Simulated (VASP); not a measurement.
# RaSi2 (P-3m1) in VASP: notebook, part 2 of 2

VASP 6.6.1. Earlier steps stand in the parts before.

## 3. Relaxation of shape and atoms at fixed volume, PBEsol (25.96 Å³/atom)

INCAR reads:

```
PREC     = Accurate       # precision mode
ENCUT    = 600            # plane-wave cutoff, eV
EDIFF    = 1E-6           # SCF threshold, eV
ISMEAR   = 0              # smearing method
SIGMA    = 0.05           # smearing width, eV
LREAL    = F              # projectors in reciprocal space
LASPH    = T              # aspherical terms in the spheres
NELM     = 100            # most SCF steps
ALGO     = Normal         # electronic algorithm
ISIF     = 4              # what is computed and relaxed
LWAVE    = F              # write WAVECAR
LCHARG   = F              # write CHGCAR
GGA      = PS             # functional
IBRION   = 2              # ionic algorithm
NSW      = 60             # ionic steps
EDIFFG   = -0.01          # ionic threshold
```

KPOINTS reads:

```
regular mesh
0
Gamma
  10 10 6
```

POSCAR reads:

```
RaSi2
1.0
    4.0558104212      0.0000000000      0.0000000000
   -2.0279052106      3.5124348577      0.0000000000
    0.0000000000      0.0000000000      5.4670659549
Ra Si
1 2
Direct
    0.0000000000      0.0000000000      0.0000000000
    0.3333333333      0.6666666667      0.4413661350
    0.6666666667      0.3333333333      0.5586338650
```

Potentials or basis: VASP PAW PBE potentials, release 64 (Ra_sv, Si).

Command:

```sh
cat potpaw_PBE.64/Ra_sv/POTCAR potpaw_PBE.64/Si/POTCAR > POTCAR
mpirun -np 1 vasp_std > vasp.out
```

OUTCAR:

```text
PREC = Accurate
   ENCUT = 600
   EDIFF = 1E-6
   ISMEAR = 0
   LREAL = F
   LASPH = T
   NELM = 100
   ISIF = 4
   GGA = PS
   IBRION = 2
   NSW = 60
   EDIFFG = -0.01

 ion  position               nearest neighbor table
   1  0.000  0.000  0.000-   2 3.36   3 3.36   3 3.36   2 3.36   3 3.36   2 3.36
   2  0.333  0.667  0.441-   3 2.43   3 2.43   3 2.43   1 3.36   1 3.36   1 3.36
   3  0.667  0.333  0.559-   2 2.43   2 2.43   2 2.43   1 3.36   1 3.36   1 3.36

  LATTYP: Found a hexagonal cell.
 ALAT       =     4.0558104212
 C/A-ratio  =     1.3479589495

  Lattice vectors:

 A1 = (   4.0558104212,   0.0000000000,   0.0000000000)
 A2 = (  -2.0279052106,   3.5124348577,   0.0000000000)
 A3 = (   0.0000000000,   0.0000000000,   5.4670659549)

Analysis of symmetry for initial positions (statically):
=====================================================================
 Subroutine PRICEL returns:
 Original cell was already a primitive cell.

 Routine SETGRP: Setting up the symmetry group for a
 hexagonal supercell.

 Subroutine GETGRP returns: Found 12 space group operations
[... 185 lines left out ...]
      9       4.6078      2.00000
     10       6.2786      0.00000
     11       8.0220      0.00000
     12       8.0220      0.00000
     13       9.7500      0.00000
[... 354 lines left out ...]
  band No.  band energies     occupation
      1     -23.6042      2.00000
      2      -6.5098      2.00000
      3      -5.5878      2.00000
      4      -5.2681      2.00000
      5      -2.5709      2.00000
      6      -1.2942      2.00000
      7       3.1902      2.00000
      8       3.2503      2.00000
      9       5.1422      2.00000
     10       5.5427      2.00000
     11       8.0122      0.00000
     12       8.9047      0.00000
     13      10.2761      0.00000

 [... further k-points ...]

------------------------ aborting loop because EDIFF is reached ----------------------------------------

  FORCE on cell =-STRESS in cart. coord.  units (eV):
  Direction    XX          YY          ZZ          XY          YZ          ZX
  --------------------------------------------------------------------------------------
  -------------------------------------------------------------------------------------
  Total        0.0301119      0.0301119      0.0226817      0.0000000      0.0000000      0.0000000
  in kB        0.6194538      0.6194538      0.4666023      0.0000000      0.0000000      0.0000000
  external PRESSURE =       0.5685033 kB  Pullay stress =       0.0000000 kB

 VOLUME and BASIS-vectors are now :
 -----------------------------------------------------------------------------
  energy-cutoff  :      600.00
  volume of cell :       77.88
      direct lattice vectors                 reciprocal lattice vectors
     4.055810421  0.000000000  0.000000000     0.246559848  0.142351394  0.000000000
    -2.027905211  3.512434858  0.000000000     0.000000000  0.284702789  0.000000000
     0.000000000  0.000000000  5.467065955     0.000000000  0.000000000  0.182913469

 POSITION                                       TOTAL-FORCE (eV/Angst)
 -----------------------------------------------------------------------------------
      0.00000      0.00000      0.00000         0.000000      0.000000      0.000000
     -0.00000      2.34162      2.41298         0.000000     -0.000000     -0.000963
      2.02791      1.17081      3.05409        -0.000000      0.000000      0.000963
 -----------------------------------------------------------------------------------
    total drift:                               -0.000000     -0.000000     -0.000000

  FREE ENERGIE OF THE ION-ELECTRON SYSTEM (eV)
  ---------------------------------------------------
  free  energy   TOTEN  =       -13.9521710203 eV

  energy  without entropy=      -13.9504311667  energy(sigma->0) =      -13.95130109

 reached required accuracy - stopping structural energy minimisation
```

OSZICAR:

```text
N       E                     dE             d eps       ncg     rms          rms(c)
DAV:   1     0.116328438318E+03    0.11633E+03   -0.77414E+03  1872   0.133E+03
DAV:   2    -0.275935308579E+01   -0.11909E+03   -0.11431E+03  2553   0.251E+02
DAV:   3    -0.138336694561E+02   -0.11074E+02   -0.10609E+02  2510   0.760E+01
DAV:   4    -0.141713997274E+02   -0.33773E+00   -0.33526E+00  2633   0.155E+01
DAV:   5    -0.141846634465E+02   -0.13264E-01   -0.13260E-01  3050   0.269E+00    0.128E+01
DAV:   6    -0.140046587389E+02    0.18000E+00   -0.23153E-01  2342   0.239E+00    0.761E+00
DAV:   7    -0.139555134294E+02    0.49145E-01   -0.26246E-01  2370   0.263E+00    0.196E+00
DAV:   8    -0.139545049509E+02    0.10085E-02   -0.23628E-02  2300   0.109E+00    0.156E+00
DAV:   9    -0.139532511494E+02    0.12538E-02   -0.25173E-03  2777   0.326E-01    0.483E-01
DAV:  10    -0.139521398117E+02    0.11113E-02   -0.38763E-03  2257   0.314E-01    0.939E-02
DAV:  11    -0.139521714627E+02   -0.31651E-04   -0.30571E-04  2460   0.119E-01    0.180E-01
DAV:  12    -0.139521710203E+02    0.44239E-06   -0.92139E-06  2583   0.245E-02
   1 F= -.13952171E+02 E0= -.13951301E+02  d E =-.139522E+02
```

CONTCAR:

```text
RaSi2
   1.00000000000000
     4.0558104212000003    0.0000000000000000    0.0000000000000000
    -2.0279052106000002    3.5124348577000002    0.0000000000000000
     0.0000000000000000    0.0000000000000000    5.4670659548999998
  Ra              Si
     1     2
Direct
     0.0000000000000000    0.0000000000000000    0.0000000000000000
     0.3333333332999970    0.6666666667000030    0.4413661350000027
     0.6666666667000030    0.3333333332999970    0.5586338649999973

  0.00000000E+00  0.00000000E+00  0.00000000E+00
  0.00000000E+00  0.00000000E+00  0.00000000E+00
  0.00000000E+00  0.00000000E+00  0.00000000E+00
```

Wall time 47 s (1 thread of Intel Xeon Platinum 8488C (Sapphire Rapids), shared host); peak memory 0.29 GiB.

Results:

```yaml
Free_energy: -13.9522 eV
Pressure_after_relaxing: 0.1 GPa
Band_gap_on_the_k_mesh: zero (bands 9 and 10 overlap by 0.98 eV)
```

Final structure:
```xyz
3
Lattice="4.0558 0.0000 0.0000 -2.0279 3.5124 0.0000 0.0000 0.0000 5.4671" Properties=species:S:1:pos:R:3 pbc="T T T"
Ra    0.0000    0.0000    0.0000
Si    0.0000    2.3416    2.4130
Si    2.0279    1.1708    3.0541
```

Levels at points of the mesh, in eV from the Fermi level:
| k point | band 7 | band 8 | band 9 | band 10 | band 11 | band 12 |
| --- | --- | --- | --- | --- | --- | --- |
| (0.00, 0.00, 0.00) | -1.82 | -1.82 | -1.50 | 0.17 | 1.91 | 1.91 |
| (0.50, 0.00, 0.00) | -3.21 | -2.82 | -0.84 | -0.11 | 1.01 | 2.43 |
| (0.00, 0.00, 0.50) | -1.67 | -1.67 | 0.22 | 1.06 | 1.06 | 1.06 |
| (0.50, 0.00, 0.50) | -3.19 | -2.23 | -1.49 | 0.45 | 2.26 | 2.40 |

Caveat: the PAW data sets were made with another functional, which shifts forces and pressure a little; spin-orbit coupling is left out, which moves the levels of the heavy elements.
